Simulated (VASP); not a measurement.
The system is Zr4ScO.

```
Zr Sc O
1.0
     3.04774    0.00000    0.00000
     0.00000    3.04774    0.00000
     0.00000    0.00000   10.65915
Zr Sc O
4 1 1
Direct
  0.50000 0.50000 0.17034
  0.00000 0.00000 0.65261
  0.00000 0.00000 0.34739
  0.50000 0.50000 0.82966
  0.00000 0.00000 0.00000
  0.50000 0.50000 0.50000
```

The cell was generated, and may not be a known phase.

```yaml
Program: VASP 6.6.1
Task: relaxation of cell and atoms
Functional: PBE
Potentials_or_basis: VASP PAW PBE potentials, release 64 (Zr_sv, Sc_sv, O)
Cutoff: 600 eV
k_mesh: 6 × 6 × 2
Occupations: gaussian, width 0.1 eV
Spin: no spin polarisation
```

At the start: pressure 24.0 GPa; volume 16.50 Å³/atom.

Q: Where does the relaxation end?

A: Over 18 steps the energy falls by 499.6 meV/atom and the volume is 19.41 Å³/atom (+17.6 %); space group P4/mmm (No. 123, to 0.1 Å) before and after.

The path:
| step | energy change (eV) | largest force (eV/Å) | pressure (GPa) | volume (Å³) |
| --- | --- | --- | --- | --- |
| 1 | 0.0000 | 3.5117 | 24.02 | 99.01 |
| 2 | -1.0054 | 1.3302 | -12.00 | 138.78 |
| 3 | -1.7725 | 1.0107 | -2.34 | 120.66 |
| 4 | -1.7737 | 1.0501 | -1.90 | 120.08 |
| 5 | -2.1453 | 1.0026 | -1.71 | 119.05 |
| 6 | -2.6569 | 0.9077 | -0.75 | 116.43 |
| 7 | -2.2330 | 0.4706 | 6.58 | 109.32 |
| 8 | -2.8132 | 0.7152 | 0.34 | 114.75 |
| 9 | -2.8171 | 0.6683 | 0.67 | 114.33 |
| 10 | -2.9529 | 0.4004 | -0.22 | 115.71 |
| 11 | -2.9536 | 0.3891 | -0.26 | 115.81 |
| 12 | -2.9810 | 0.1677 | 0.63 | 115.15 |
| 13 | -2.9824 | 0.1040 | 0.92 | 114.96 |
| 14 | -2.9864 | 0.1364 | -1.10 | 117.62 |
| 15 | -2.9896 | 0.0910 | -0.30 | 116.53 |
| 16 | -2.9938 | 0.0936 | -0.08 | 116.36 |
| 17 | -2.9949 | 0.1080 | 0.11 | 116.22 |
| 18 | -2.9977 | 0.0258 | 0.04 | 116.45 |

Final structure:
```
Zr Sc O
1.0
     2.99310    0.00000    0.00000
     0.00000    2.99310    0.00000
     0.00000    0.00000   12.99913
Zr Sc O
4 1 1
Cartesian
  1.4966 1.4966 2.5778
  0.0000 0.0000 7.9862
  2.9931 0.0000 5.0129
  1.4966 1.4966 10.4214
  0.0000 0.0000 0.0000
  1.4966 1.4966 6.4996
```

Caveat: the volume moved by over 15 % at a fixed basis, so the end points are rough.

Run time: the PBE cell relaxation behind this (6 atoms in its input) took 25 min of wall time on one MPI rank of Intel Xeon 6975P-C (Granite Rapids). The command was `mpirun -np 1 vasp_std > vasp.out`. The host was shared with other jobs.
